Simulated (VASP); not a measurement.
Runs of VASP 6.6.1 on BiSCl. The cell holds a slab with vacuum, 3 atoms: a = 4.038 Å, b = 4.038 Å, c = 29.822 Å, α = 90.00°, β = 90.00°, γ = 120.00°. 

```csv
level,k mesh,cutoff (eV),smearing,gap on the mesh (eV),largest force (eV/Å)
PBEsol,6 × 6 × 1,400,fermi-dirac 0.5 eV,1.80,0.13
PBEsol,6 × 6 × 1,400,gaussian 0.01 eV,1.75,0.14
r2SCAN,6 × 6 × 1,440,gaussian 0.01 eV,(a),0.01
PBEsol,4 × 4 × 1,400,gaussian 0.01 eV,1.89,0.12
```

Alike in all rows: task single point; potentials or basis VASP PAW PBE potentials, release 64 (Bi_d, S, Cl); no spin polarisation; cell as given.

**Question.** Fill in the values left out.

**Answer.** (a) 2.17.

Caveats: some runs use coarse meshes; the PAW data sets were made with another functional, which shifts forces and pressure a little; spin-orbit coupling is left out, which moves the levels of the heavy elements; so wide a smearing shifts energies and pressures (at least some runs).

A k mesh can miss the band edges, and the runs leave out spin-orbit coupling on Bi.

Wall times with 3 atoms in the input: PBEsol single point (3 runs), 99 s to 2.7 min each; r2SCAN single point, 13 min. They ran on one MPI rank of Intel Xeon 8259CL. Launch command: `mpirun -np 1 vasp_std > vasp.out`. The times give a sense of scale, and aren't a controlled comparison. The hosts were shared with other jobs.
